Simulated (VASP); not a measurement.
C: single point with PBEsol

Crystal: C.

```xyz
4
Lattice="2.4588 0.0000 0.0000 -1.2294 2.1294 0.0000 0.0000 0.0000 7.2857" Properties=species:S:1:pos:R:3 pbc="T T T"
C     0.0000    0.0000    0.0182
C     0.0000    0.0000    3.6611
C     0.0000    1.4196    0.0182
C     1.2294    0.7098    3.6611
```

```json
{
  "Program": "VASP 6.6.1",
  "Task": "single point",
  "Functional": "PBEsol",
  "Potentials or basis": "VASP PAW PBE potentials, release 64 (C)",
  "Cutoff": "600 eV",
  "k mesh": "10 × 10 × 4",
  "Occupations": "gaussian, width 0.01 eV",
  "Spin": "no spin polarisation",
  "Dipole correction": "no",
  "Further INCAR settings": "ALGO = Normal; EDIFF = 1e-06; NBANDS = 16"
}
```

- Pressure: 0.2 GPa

Stress tensor (GPa, compression positive):
```
 0.45  0.00  0.00
 0.00  0.45  0.00
 0.00  0.00 -0.22
```

Wall time 16 s on 1 thread of Intel(R) Xeon(R) Platinum 8488C (Sapphire Rapids) (shared host), peak memory 0.16 GiB.

Caveat: this functional lacks dispersion, which binds layers or chains, so the pressure and a relaxed spacing across them are unreliable; the PAW data sets were made with another functional, which shifts forces and pressure a little.
